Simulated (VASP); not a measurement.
Here is a VASP 6.6.1 calculation.

Contents of INCAR:

```
SYSTEM = LiCoAs
PREC = Accurate
ENCUT = 520
EDIFF = 1E-8
ISMEAR = -1
SIGMA = 0.1
LREAL = .FALSE.
LASPH = .TRUE.
NELM = 100
ALGO = Normal
ISIF = 2
LWAVE = .FALSE.
LCHARG = .FALSE.
GGA = CA
LEFG = .TRUE.
NBANDS = 26
```

KPOINTS

```
Automatic mesh
0
G
  8 8 5
  0 0 0
```

POSCAR

```
LiCoAs
1.0
    3.6578597745      0.0000000000      0.0000000000
    0.0000000000      3.6578597745      0.0000000000
    0.0000000000      0.0000000000      6.0388986993
Li Co As
2 2 2
Direct
    0.0000000000      0.5000000000      0.6708414200
    0.5000000000      0.0000000000      0.3291585800
    0.5000000000      0.5000000000      0.0000000000
    0.0000000000      0.0000000000      0.0000000000
    0.5000000000      0.0000000000      0.7721379400
    0.0000000000      0.5000000000      0.2278620600
```

Potentials or basis: VASP PAW LDA potentials, release 64 (Li_sv, Co, As).

The run is started by

```bash
$ cat potpaw_LDA.64/Li_sv/POTCAR potpaw_LDA.64/Co/POTCAR potpaw_LDA.64/As/POTCAR > POTCAR
$ mpirun -np 1 vasp_std > vasp.out
```

(1) Estimate the band gap on the k mesh.

(2) Predict the largest force.

## Answers

(1) zero (bands 17 and 18 overlap by 1.94 eV).

(2) 0.173 eV/Å.

Caveat: without QUAD_EFG the Cq values of the log hold for a quadrupole moment of 1 mb, not for the nuclei; the run has no spin polarisation.

Time and hardware: the VASP run behind this (6 atoms in its input) took 2 min (wall time) on one MPI rank of Intel Xeon 8259CL. The host was shared with other jobs.
